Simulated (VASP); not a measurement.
Wanted: the native input for a VASP 6.6.1 run.

| Property | Result |
| --- | --- |
| Task | single point |
| Functional | PBE-based screened hybrid with 30 % exact exchange |
| Potentials or basis | VASP PAW PBE potentials, release 64 (Sb, Mn_pv) |
| Cutoff | 520 eV |
| k mesh | 4 × 4 × 4 |
| Occupations | fermi-dirac, width 0.05 eV |
| Spin | collinear spin, ferromagnetic start |
| Starting moments | [0.0, 4.0] μB |
| Dipole correction | no |
| Grid for exact exchange (PRECFOCK) | Normal |
| Share of exact exchange | 0.3 |
| Further INCAR settings | ALGO = Normal; EDIFF = 1e-07; NBANDS = 20 |
| Screening parameter | 0.2 1/Å |

The system is MnSb.

```xyz
2
Lattice="0.0000 2.7950 2.7950 2.7950 0.0000 2.7950 2.7950 2.7950 0.0000" Properties=species:S:1:pos:R:3 pbc="T T T"
Sb    2.7950    2.7950    2.7950
Mn    0.0000    0.0000    0.0000
```

These files were run (other wordings do the same):

POSCAR

```
MnSb
1.0
    0.0000000000      2.7950160000      2.7950160000
    2.7950160000      0.0000000000      2.7950160000
    2.7950160000      2.7950160000      0.0000000000
Sb Mn
1 1
Direct
    0.5000000000      0.5000000000      0.5000000000
    0.0000000000      0.0000000000      0.0000000000
```

INCAR.step1

```
  PREC = Accurate
  ENCUT = 520
  EDIFF = 1E-5
  ISMEAR = -1
  SIGMA = 0.05
  LREAL = F
  LASPH = T
  NELM = 150
  ALGO = Normal
  ISIF = 2
  LWAVE = T
  ISPIN = 2
  MAGMOM = 0 4
  LORBIT = 11
  LMAXMIX = 4
  NBANDS = 20
  GGA = PE
```

INCAR.step2

```
  PREC = Accurate
  ENCUT = 520
  EDIFF = 1E-7
  ISMEAR = -1
  SIGMA = 0.05
  LREAL = F
  LASPH = T
  NELM = 150
  ALGO = Normal
  ISIF = 2
  LWAVE = F
  LCHARG = T
  ISPIN = 2
  MAGMOM = 0 4
  LORBIT = 11
  LMAXMIX = 4
  GGA = PE
  LHFCALC = T
  AEXX = 0.3
  HFSCREEN = 0.2
  PRECFOCK = Normal
  LELF = T
  LVHAR = T
  NBANDS = 20
  ISTART = 1
```

KPOINTS

```
Automatic mesh
0
Gamma
  4 4 4
```

Potentials or basis: VASP PAW PBE potentials, release 64 (Sb, Mn_pv).

Launch:

```console
$ cat potpaw_PBE.64/Sb/POTCAR potpaw_PBE.64/Mn_pv/POTCAR > POTCAR
$ cp INCAR.step1 INCAR
$ mpirun -np 1 vasp_std > vasp.out
$ cp INCAR.step2 INCAR
$ mpirun -np 1 vasp_std > vasp.out
```

Results of the run:

```json
{"Pressure": "4.5 GPa", "Net moment": "4.09 μB per cell", "Site moments": "Sb -0.29; Mn +4.31 μB", "Valence electrons inside the program's atomic spheres": "Sb 2.82; Mn 11.38"}
```

Caveat: the k points lie up to 0.49 Å⁻¹ apart; the PAW data sets were made with another functional, which shifts forces and pressure a little; a cell with one magnetic atom can't hold antiferromagnetic order, which such compounds often take.

It took 29 min on 1 thread of Intel(R) Xeon(R) Platinum 8488C (Sapphire Rapids), with other jobs on the host, peak memory 0.31 GiB.
